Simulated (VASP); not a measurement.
Wanted: the native input for a VASP 6.6.1 run.

* Task: single point
* Functional: RPBE
* Potentials or basis: VASP PAW PBE potentials, release 64 (Ta_pv, C, N, H)
* Cutoff: 520 eV
* k mesh: 5 × 5 × 1
* Occupations: fermi-dirac, width 0.05 eV
* Spin: no spin polarisation
* Dipole correction: yes
* Further INCAR settings: LREAL = Auto; ALGO = Normal; EDIFF = 1e-07; NBANDS = 84

The structure of Ta12HCN lies in POSCAR:

```
Ta12HCN
1.0
    5.7202017150      0.0000000000      0.0000000000
   -1.9067339050      5.3930578966      0.0000000000
    0.0000000000      0.0000000000     24.8861251426
Ta C N H
12 1 1 1
Direct
    0.2500000000      0.2500000000      0.3214642679
    0.2500000000      0.7500000000      0.3214642679
    0.7500000000      0.2500000000      0.3214642679
    0.7500000000      0.7500000000      0.3214642679
    0.5000000000      0.5000000000      0.4153022020
    0.5000000000      0.0000000000      0.4153022020
    0.0000000000      0.5000000000      0.4153022020
    0.0000000000      0.0000000000      0.4153022020
    0.7500000000      0.7500000000      0.5091401361
    0.7500000000      0.2500000000      0.5091401361
    0.2500000000      0.7500000000      0.5091401361
    0.2500000000      0.2500000000      0.5091401361
    0.2500000000      0.2500000000      0.6729703820
    0.2500000000      0.2500000000      0.6264745939
    0.2500000000      0.2500000000      0.7155041229
```

One way to write it, as run:

INCAR

```
ALGO = Normal ; DIPOL = 0.5 0.5 0.467
EDIFF = 1E-7 ; ENCUT = 520
GGA = RP ; IDIPOL = 3
ISIF = 2 ; ISMEAR = -1
LASPH = True ; LCHARG = False
LDIPOL = True ; LREAL = Auto
LWAVE = False ; NBANDS = 84
NELM = 100 ; PREC = Accurate
SIGMA = 0.05
```

KPOINTS

```
k-points
0
Gamma
  5 5 1
```

Potentials or basis: VASP PAW PBE potentials, release 64 (Ta_pv, C, N, H).

Run with:

```bash
$ cat potpaw_PBE.64/Ta_pv/POTCAR potpaw_PBE.64/C/POTCAR potpaw_PBE.64/N/POTCAR potpaw_PBE.64/H/POTCAR > POTCAR
$ mpirun -np 1 vasp_std > vasp.out
```

Results of the run:

```yaml
Largest_force: 1.361 eV/Å
Band_gap_on_the_k_mesh: zero (bands 71 and 72 overlap by 0.72 eV)
```

Caveat: the PAW data sets were made with another functional, which shifts forces and pressure a little; spin-orbit coupling is left out, which moves the levels of the heavy elements.

Run time: 41 min on 1 thread of Intel(R) Xeon(R) 6975P-C (Granite Rapids), on a shared host, peak memory 1.1 GiB.
